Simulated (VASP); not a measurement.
Write the native input for VASP 6.6.1 that does the following.

| Item | Value |
| --- | --- |
| Task | single point |
| Functional | PBE |
| Potentials or basis | VASP PAW PBE potentials, release 64 (Mg, O) |
| Cutoff | 600 eV |
| k mesh | 20 × 20 × 20 |
| Occupations | gaussian, width 0.01 eV |
| Spin | no spin polarisation |
| Dipole correction | no |
| Further INCAR settings | ALGO = Normal; EDIFF = 1e-06; NBANDS = 11 |

The structure of MgO lies in POSCAR:

```
MgO
1.0
    0.0000000000      2.1021674155      2.1021674155
    2.1021674155      0.0000000000      2.1021674155
    2.1021674155      2.1021674155      0.0000000000
Mg O
1 1
Direct
    0.0000000000      0.0000000000      0.0000000000
    0.5000000000      0.5000000000      0.5000000000
```

The input as run:

INCAR

```
PREC = Accurate
ENCUT = 600
EDIFF = 1E-6
ISMEAR = 0
SIGMA = 0.01
LREAL = False
LASPH = True
NELM = 120
ALGO = Normal
ISIF = 2
LWAVE = False
LCHARG = False
GGA = PE
NBANDS = 11
GGA_COMPAT = False
```

KPOINTS

```
Automatic mesh
0
Gamma
  20 20 20
```

Potentials or basis: VASP PAW PBE potentials, release 64 (Mg, O).

Launch:

```sh
$ cat potpaw_PBE.64/Mg/POTCAR potpaw_PBE.64/O/POTCAR > POTCAR
$ mpirun -np 1 vasp_std > vasp.out
```

Results of the run:

| Property | Result |
| --- | --- |
| Pressure | 4.6 GPa |
| Band gap on the k mesh | 4.78 eV |

Caveat: the cell stands under pressure.

It took 28 s on 1 thread of Intel Xeon 8481C (shared host), peak memory 0.2 GiB.
